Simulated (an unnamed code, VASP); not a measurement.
Given: the input of a run of the unnamed code on Si2Mo.

File input.yaml:

```yaml
crystal:
  lattice:
    - [-1.6, 1.6, 3.9305]
    - [1.6, -1.6, 3.9305]
    - [1.6, 1.6, -3.9305]
  atoms:
    - { symbol: Mo, position: [0.0, 0.0, 0.0] }
    - { symbol: Si, position: [0.667, 0.667, 0.0] }
    - { symbol: Si, position: [0.333, 0.333, 0.0] }
hamiltonian:
  xc: pbe
  pseudopotentials: { kind: paw }
kpoints:
  mp_grid: { grid: [12, 12, 12] }
scf:
  occupations: { method: gaussian, width: 0.023 }
output:
  forces: true
  stress: true
  eigenvalues: true
```

Potentials or basis: unnamed-code PAW.

The run is started by

```console
$ dft run input.yaml --threads 2 --pin off --max-ram 5632MiB --backend cpu --events-out ev --progress --plain --runs-dir out
```

Q: Translate it to VASP 6.6.1. Potentials there: VASP PAW PBE potentials, release 64 (Mo_sv, Si).

A: As run (the cutoff follows the program's own potentials):

The input INCAR:

```
PREC = Accurate
ENCUT = 500
EDIFF = 1E-6
ISMEAR = 0
SIGMA = 0.023
LREAL = F
LASPH = T
NELM = 120
ALGO = Normal
ISIF = 2
LWAVE = F
LCHARG = F
GGA = PE
NBANDS = 18
GGA_COMPAT = F
```

The input KPOINTS:

```
Automatic mesh
0
Gamma
  12 12 12
```

Contents of POSCAR:

```
Si2Mo
1.0
   -1.6000000000      1.6000000000      3.9305000000
    1.6000000000     -1.6000000000      3.9305000000
    1.6000000000      1.6000000000     -3.9305000000
Mo Si
1 2
Direct
    0.0000000000      0.0000000000      0.0000000000
    0.6670000000      0.6670000000      0.0000000000
    0.3330000000      0.3330000000      0.0000000000
```

Potentials or basis: VASP PAW PBE potentials, release 64 (Mo_sv, Si).

Run with:

```sh
$ cat potpaw_PBE.64/Mo_sv/POTCAR potpaw_PBE.64/Si/POTCAR > POTCAR
$ mpirun -np 1 vasp_std > vasp.out
```

Both were run:

|  | VASP | unnamed code | unnamed code less VASP |
| --- | --- | --- | --- |
| gap on the k mesh at the Fermi level (eV) | none | none | - |
| pressure (GPa) | 2.4 | 2.2 | -0.18 |
| traceless stress, the component that is largest in VASP (GPa) | -0.77 | -0.76 | +0.011 |
| rms of the force components (eV/Å) | 0.128 | 0.130 | +0.0022 |

Atom by atom the forces differ by 0.002 eV/Å (rms over components). A gap of «none» marks a metal or a gap that the smearing closes.

How long it took:

|  | unnamed code | VASP |
| --- | --- | --- |
| wall time | 2.6 s | not given |
| run on | 2 threads | 1 core |
| processor | Intel Xeon Platinum 8259CL (Skylake/Cascade Lake) | Intel Xeon 8259CL |
| launch command | `dft run input.yaml --threads 2 --pin off --max-ram 5632MiB --backend cpu --events-out ev --progress --plain --runs-dir out` | `mpirun -np 1 vasp_std > vasp.out` |

Each run was timed once on a shared host, so it is rough. A run may also have computed things that aren't shown. The unnamed code was a development build. These times show the scale of the cost.
